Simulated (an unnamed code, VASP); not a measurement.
**One calculation of C5F, two programs**

```
CELL_PARAMETERS angstrom
2.51516 0.00000 0.00000
-1.25758 2.17819 0.00000
0.00000 0.00000 25.24787
ATOMIC_POSITIONS crystal
C 0.00000 0.00000 0.32721
C 0.66667 0.33333 0.34720
C 0.66667 0.33333 0.40846
C 0.33333 0.66667 0.42881
C 0.33333 0.66667 0.48983
C 0.00000 0.00000 0.51017
C 0.00000 0.00000 0.57119
C 0.66667 0.33333 0.59154
C 0.66667 0.33333 0.65280
C 0.33333 0.66667 0.67279
F 0.33333 0.66667 0.72704
F 0.00000 0.00000 0.27296
```

Alike in both runs: functional PBE; dispersion D3(BJ); k mesh 12 × 12 × 1; occupations gaussian, width 0.03 eV; no spin polarisation.

The unnamed code relaxed the structure, and its values are those at the end. VASP's run is a single point on that final structure, the one shown.

|  | VASP | unnamed code |
| --- | --- | --- |
| version | VASP 6.6.1 | unnamed code |
| potentials or method | VASP PAW PBE potentials, release 64 (C, F), cutoff 520 eV | scalar-relativistic, plane waves, PAW |
| valence electrons in the cell | 54 | 54 |

|  | VASP | unnamed code | unnamed code less VASP |
| --- | --- | --- | --- |
| gap on the k mesh at the Fermi level (eV) | 4.45 | 4.47 | +0.017 |
| least direct gap on the mesh (eV) | 4.67 | 4.69 | +0.018 |
| rms of the force components (eV/Å) | 0.111 | 0.000 | -0.1112 |

The unnamed code's warnings: structure snapped to symmetry, xc potential rough in thin density.

Run times:

|  | unnamed code | VASP |
| --- | --- | --- |
| wall time | 44 s | not given |
| run on | 2 threads | 1 core |
| processor | AMD EPYC 7R43 (Zen 3) | Intel Xeon Platinum 8488C (Sapphire Rapids) |
| launch command | `dft run input.yaml --threads 2 --pin off --max-ram 5120MiB --backend cpu --events-out ev --progress --plain --runs-dir out` | `mpirun -np 1 vasp_std > vasp.out` |

Each time is that of a single run on a host shared with other jobs, which can slow it. The unnamed code's time covers its whole relaxation, of 6 steps. The unnamed code was a development build.
